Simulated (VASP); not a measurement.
Here is a VASP 6.6.1 calculation.

The input POSCAR:

```
Li16Cu
1.0
    6.9800000000      0.0000000000      0.0000000000
    0.0000000000      6.9800000000      0.0000000000
    0.0000000000      0.0000000000      6.9800000000
Li Cu
16 1
Direct
    0.0224049300     -0.0919856705     -0.0836257818
    0.4842230512     -0.0232141423     -0.0109101674
   -0.0019183860      0.4995435781      0.0471491341
   -0.0020231704      0.0471939633      0.5098877030
    0.2937214393      0.2590193265      0.2628236498
    0.4970846875      0.5437472846      0.0244582351
    0.4972056054      0.0164121075      0.5482160390
    0.6989398977      0.2425783835      0.2463349388
   -0.0130120066      0.4591476582      0.4649040835
    0.2263748783      0.8024514006      0.2700872634
    0.2332959381      0.2603947987      0.8091497264
    0.5182104014      0.4875235070      0.5042997590
    0.7740789789      0.8109443702      0.2570359475
    0.7674448034      0.2474055157      0.8177685020
    0.2467449070      0.6961139153      0.7021554700
    0.7551219656      0.7187525975      0.7248677017
    0.0021228791      0.1438730061      0.1513203959
```

INCAR.step1

```
ALGO = Normal ; EDIFF = 1E-4
ENCUT = 520 ; GGA = PE
ISMEAR = -1 ; LASPH = T
LCHARG = F ; LREAL = Auto
LWAVE = T ; NBANDS = 44
NELM = 60 ; PREC = Accurate
SIGMA = 0.1
```

INCAR.step2

```
ALGO = Normal ; EDIFF = 1E-7
ENCUT = 520 ; ISIF = 2
ISMEAR = -1 ; ISTART = 1
IVDW = 12 ; LASPH = T
LCHARG = F ; LMIXTAU = T
LREAL = Auto ; LWAVE = F
METAGGA = R2SCAN ; NBANDS = 44
NELM = 60 ; PREC = Accurate
SIGMA = 0.1 ; VDW_A1 = 0.49484001
VDW_A2 = 5.73083694 ; VDW_S6 = 1.0
VDW_S8 = 0.78981345
```

File KPOINTS:

```
k-points
0
Gamma
  2 2 2
```

Potentials or basis: VASP PAW PBE potentials, release 64 (Li_sv, Cu).

Launch:

```bash
$ cat potpaw_PBE.64/Li_sv/POTCAR potpaw_PBE.64/Cu/POTCAR > POTCAR
$ cp INCAR.step1 INCAR
$ mpirun -np 1 vasp_std > vasp.out
$ cp INCAR.step2 INCAR
$ mpirun -np 1 vasp_std > vasp.out
```

Q: What does it give for the band gap on the k mesh?

A: Zero (an odd number of electrons rules out a gap without spin polarisation).

Q: Estimate the largest force.

A: 0.087 eV/Å.

Q: Predict the dispersion energy per atom.

A: -0.084 eV.

Forces in eV/Å, atoms in the order of the input:
```
Li   0.046  0.036 -0.035
Li   0.015  0.036 -0.063
Li   0.033  0.049 -0.003
Li   0.010  0.002  0.037
Li  -0.004  0.021  0.084
Li  -0.031 -0.031 -0.012
Li  -0.011 -0.011 -0.016
Li  -0.034 -0.007  0.029
Li  -0.034 -0.039  0.016
Li  -0.008 -0.031  0.035
Li  -0.006  0.015 -0.001
Li   0.012 -0.018  0.002
Li  -0.014  0.003 -0.024
Li   0.023 -0.014  0.015
Li  -0.019  0.043 -0.043
Li   0.000  0.016  0.028
Cu   0.021 -0.070 -0.048
```

Caveat: the k points lie up to 0.45 Å⁻¹ apart, too coarse for converged energies and pressures of a metal; the PAW data sets were made with another functional, which shifts forces and pressure a little.

Time and hardware: the r2SCAN+D3(BJ) single point behind this (17 atoms in its input) took 32 min of wall time on one MPI rank of AMD EPYC 9755. The host was shared, so the time is rough.
